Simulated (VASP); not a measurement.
# Mg5Se2 (P4/mmm) in VASP: single point with PBE

Aim: the single point of Mg5Se2 with PBE.

Program: VASP 6.6.1. These are calculated values, not measurements. Logs are shortened: lines on timing, memory, paths and dates and some standing lists are left out, and cuts for length are marked.

### 1 The cell of the first run

Symmetry: P4/mmm, No. 123, tetragonal system. The conventional cell has a = 5.190 Å, b = 5.190 Å, c = 6.021 Å, α = 90.00°, β = 90.00°, γ = 90.00°. Mg (site symmetry 2mm) has 4 Se at 3.00 Å and 8 Mg at 3.00 to 3.67 Å within 3.9 Å. Within 4.0 Å of Mg (site symmetry 4/mmm) lie 8 Mg at 3.00 Å and 2 Se at 3.01 Å. Se (site symmetry 4/mmm) has 10 Mg at 3.00 to 3.01 Å and 4 Se at 3.67 Å within 3.9 Å. Se (site symmetry 4/mmm) has 8 Mg at 3.00 Å and 4 Se at 3.67 Å within 3.9 Å.

The cell was generated, and may not be a known phase.

### 2 Single point, PBE

INCAR

```
PREC     = Accurate       # precision mode
ENCUT    = 600            # plane-wave cutoff, eV
EDIFF    = 1E-6           # SCF threshold, eV
ISMEAR   = 0              # smearing method
SIGMA    = 0.2            # smearing width, eV
LREAL    = False          # projectors in reciprocal space
LASPH    = True           # aspherical terms in the spheres
NELM     = 120            # most SCF steps
ALGO     = Normal         # electronic algorithm
ISIF     = 2              # what is computed and relaxed
LWAVE    = False          # write WAVECAR
LCHARG   = False          # write CHGCAR
GGA      = PE             # functional
NBANDS   = 20             # bands
GGA_COMPAT= False
```

KPOINTS

```
Automatic mesh
0
Gamma
  4 4 3
```

POSCAR

```
Mg5Se2
1.0
    5.1899944464      0.0000000000      0.0000000000
    0.0000000000      5.1899944464      0.0000000000
    0.0000000000      0.0000000000      6.0208665935
Mg Se
5 2
Direct
    0.0000000000      0.5000000000      0.2496623437
    0.5000000000      0.0000000000      0.2496623437
    0.0000000000      0.5000000000      0.7503376563
    0.5000000000      0.0000000000      0.7503376563
    0.0000000000      0.0000000000      0.5000000000
    0.0000000000      0.0000000000      0.0000000000
    0.5000000000      0.5000000000      0.0000000000
```

Potentials or basis: VASP PAW PBE potentials, release 64 (Mg, Se).

Launch:

```console
cat potpaw_PBE.64/Mg/POTCAR potpaw_PBE.64/Se/POTCAR > POTCAR
mpirun -np 1 vasp_std > vasp.out
```

OUTCAR:

```text
PREC = Accurate
   ENCUT = 600
   EDIFF = 1E-6
   ISMEAR = 0
   LREAL = False
   LASPH = True
   NELM = 120
   ISIF = 2
   GGA = PE

 ion  position               nearest neighbor table
   1  0.000  0.500  0.250-   6 3.00   7 3.00   6 3.00   7 3.00   5 3.00   5 3.00   3 3.01   3 3.01

   2  0.500  0.000  0.250-   6 3.00   7 3.00   7 3.00   6 3.00   5 3.00   5 3.00   4 3.01   4 3.01

   3  0.000  0.500  0.750-   6 3.00   7 3.00   6 3.00   7 3.00   5 3.00   5 3.00   1 3.01   1 3.01

   4  0.500  0.000  0.750-   6 3.00   7 3.00   7 3.00   6 3.00   5 3.00   5 3.00   2 3.01   2 3.01

   5  0.000  0.000  0.500-   1 3.00   2 3.00   3 3.00   4 3.00   1 3.00   3 3.00   2 3.00   4 3.00
                             6 3.01   6 3.01
   6  0.000  0.000  0.000-   1 3.00   2 3.00   3 3.00   4 3.00   1 3.00   3 3.00   2 3.00   4 3.00
                             5 3.01   5 3.01
   7  0.500  0.500  0.000-   1 3.00   2 3.00   3 3.00   4 3.00   2 3.00   4 3.00   1 3.00   3 3.00

  LATTYP: Found a simple tetragonal cell.
 ALAT       =     5.1899944464
 C/A-ratio  =     1.1600911438

  Lattice vectors:

 A1 = (   5.1899944464,   0.0000000000,   0.0000000000)
 A2 = (   0.0000000000,   5.1899944464,   0.0000000000)
 A3 = (   0.0000000000,   0.0000000000,   6.0208665935)

Analysis of symmetry for initial positions (statically):
=====================================================================
 Subroutine PRICEL returns:
 Original cell was already a primitive cell.

 Routine SETGRP: Setting up the symmetry group for a
 simple tetragonal supercell.

 Subroutine GETGRP returns: Found 16 space group operations
 (whereof 16 operations were pure point group operations)
 out of a pool of 16 trial point group operations.

The static configuration has the point symmetry D_4h.

Analysis of symmetry for dynamics (positions and initial velocities):
=====================================================================
 Subroutine PRICEL returns:
 Original cell was already a primitive cell.

 Routine SETGRP: Setting up the symmetry group for a
 simple tetragonal supercell.

 Subroutine GETGRP returns: Found 16 space group operations
 (whereof 16 operations were pure point group operations)
 out of a pool of 16 trial point group operations.

The dynamic configuration has the point symmetry D_4h.

 Subroutine INISYM returns: Found 16 space group operations
 (whereof 16 operations are pure point group operations),
 and found     1 'primitive' translations

[... 97 lines left out ...]
   ISIF   =      2    stress and relaxation
   ISYM   =      2    0-nonsym 1-usesym 2-fastsym
   POTIM  = 0.5000    time-step for ionic-motion
   TEBEG  =    0.0;   TEEND  =   0.0 temperature during run
   PSTRESS=    0.0 pullay stress
   NELECT =      22.0000    total number of electrons
   NUPDOWN=      -1.0000    fix difference up-down
   EMIN   =  10.00;   EMAX   =-10.00  energy-range for DOS
   EFERMI =   0.00;   METHOD = LEGACY
   ISMEAR =     0;   SIGMA  =   0.20  broadening in eV -4-tet -1-fermi 0-gaus
   EFERMI_NEDOS =   21; number of points for ismear=-14 and -15
   IALGO  =     38    algorithm
   IMIX   =      4    mixing-type and parameters
     AMIX     =   0.40;   BMIX     =  1.00
     AMIX_MAG =   1.60;   BMIX_MAG =  1.00
  volume/ion in A,a.u.               =      23.17       156.35
  Fermi-wavevector in a.u.,A,eV,Ry     =   0.841172  1.589585  9.627078  0.707570
  Thomas-Fermi vector in A             =   1.955673
   LORBIT       =      0    0 simple, 1 ext, 2 COOP (PROOUT), +10 PAW based schemes
   GGA     = PE    functional components
   LHFCALC =     F    Hartree Fock is set to
   AEXX    =    0.0000 exact exchange contribution
   IVDW    =     0    specifies the selected vdW correction
   LEPSILON=     F    determine dielectric tensor
   LRPA    =     F    only Hartree local field effects (RPA)
 non-spin polarized calculation
 Gauss-broadening in eV      SIGMA  =   0.20
  energy-cutoff  :      600.00
  volume of cell :      162.18
 maximum number of plane-waves:      5436
 NGX is ok and might be reduce to    42

 number of electron      21.9999999 magnetization

 Free energy of the ion-electron system (eV)
  ---------------------------------------------------
  ext. energy  EPLUGINS =         0.00000000
  ---------------------------------------------------
  free energy    TOTEN  =       -17.02542928 eV

  energy without entropy =      -16.96928122  energy(sigma->0) =      -16.99735525

 E-fermi :   3.3693     XC(G=0):  -8.7247

 val. band max:        3.3684463563   @ k =   0.2500   0.0000   0.3333
 cond. band min:       3.4575673633   @ k =   0.0000   0.0000   0.3333
 fundamental gap:      0.0891210070
 Fermi energy:         3.3693076100

 k-point     1 :       0.0000    0.0000    0.0000
  band No.  band energies     occupation
      1     -10.6139      2.00000
      2      -9.4150      2.00000
      3      -1.9061      2.00000
      4      -1.5452      2.00000
      5      -1.5452      2.00000
      6      -1.3592      2.00000
[... 265 lines left out ...]
     19       8.0348      0.00000
     20       8.4842      0.00000

------------------------ aborting loop because EDIFF is reached ----------------------------------------

  FORCE on cell =-STRESS in cart. coord.  units (eV):
  Direction    XX          YY          ZZ          XY          YZ          ZX
  --------------------------------------------------------------------------------------
  -------------------------------------------------------------------------------------
  Total       -0.1591358     -0.1591358     -0.2447273      0.0000000      0.0000000     -0.0000000
  in kB       -1.5721204     -1.5721204     -2.4176873      0.0000000      0.0000000     -0.0000000
  external PRESSURE =      -1.8539760 kB  Pullay stress =       0.0000000 kB

 VOLUME and BASIS-vectors are now :
 -----------------------------------------------------------------------------
  energy-cutoff  :      600.00
  volume of cell :      162.18
      direct lattice vectors                 reciprocal lattice vectors
     5.189994446  0.000000000  0.000000000     0.192678434  0.000000000  0.000000000
     0.000000000  5.189994446  0.000000000     0.000000000  0.192678434  0.000000000
     0.000000000  0.000000000  6.020866594     0.000000000  0.000000000  0.166089048

 POSITION                                       TOTAL-FORCE (eV/Angst)
 -----------------------------------------------------------------------------------
      0.00000      2.59500      1.50318         0.000000      0.000000     -0.000603
      2.59500      0.00000      1.50318        -0.000000     -0.000000     -0.000603
      0.00000      2.59500      4.51768        -0.000000     -0.000000      0.000603
      2.59500      0.00000      4.51768         0.000000     -0.000000      0.000603
      0.00000      0.00000      3.01043        -0.000000      0.000000     -0.000000
      0.00000      0.00000      0.00000        -0.000000      0.000000     -0.000000
      2.59500      2.59500      0.00000        -0.000000      0.000000     -0.000000
 -----------------------------------------------------------------------------------
    total drift:                                0.000000     -0.000000     -0.000000

  FREE ENERGIE OF THE ION-ELECTRON SYSTEM (eV)
  ---------------------------------------------------
  free  energy   TOTEN  =       -17.0254292802 eV

  energy  without entropy=      -16.9692812160  energy(sigma->0) =      -16.99735525
```

OSZICAR:

```text
N       E                     dE             d eps       ncg     rms          rms(c)
DAV:   1     0.624663162786E+02    0.62466E+02   -0.83553E+03   480   0.967E+02
DAV:   2    -0.103609555185E+02   -0.72827E+02   -0.69015E+02   616   0.127E+02
DAV:   3    -0.174897474964E+02   -0.71288E+01   -0.70481E+01   584   0.369E+01
DAV:   4    -0.175920502314E+02   -0.10230E+00   -0.10221E+00   616   0.509E+00
DAV:   5    -0.175929134172E+02   -0.86319E-03   -0.86315E-03   564   0.489E-01    0.471E+00
DAV:   6    -0.171088337986E+02    0.48408E+00   -0.63034E-01   540   0.323E+00    0.291E+00
DAV:   7    -0.170348547646E+02    0.73979E-01   -0.37007E-01   572   0.227E+00    0.114E+00
DAV:   8    -0.170263125742E+02    0.85422E-02   -0.29343E-02   540   0.751E-01    0.179E-01
DAV:   9    -0.170254440138E+02    0.86856E-03   -0.50669E-03   552   0.362E-01    0.830E-02
DAV:  10    -0.170254255355E+02    0.18478E-04   -0.34142E-04   576   0.904E-02    0.335E-02
DAV:  11    -0.170254323942E+02   -0.68588E-05   -0.59985E-05   556   0.380E-02    0.138E-02
DAV:  12    -0.170254291374E+02    0.32569E-05   -0.91511E-06   564   0.131E-02    0.276E-03
DAV:  13    -0.170254292802E+02   -0.14280E-06   -0.20776E-06   512   0.588E-03
   1 F= -.17025429E+02 E0= -.16997355E+02  d E =-.561481E-01
```

Run time: 87 s. Hardware: 1 thread of Intel Xeon 8481C, shared host; peak memory 0.28 GiB.

What came out:

| Property | Result |
| --- | --- |
| Free energy | -17.0254 eV |
| Pressure | -0.2 GPa |
| Band gap on the k mesh | zero (bands 11 and 12 overlap by 1.68 eV) |

Stress tensor (GPa, compression positive):
```
-0.16  0.00  0.00
 0.00 -0.16  0.00
 0.00  0.00 -0.24
```

The gap in the log of VASP goes by the Fermi energy; the results here count the filled bands.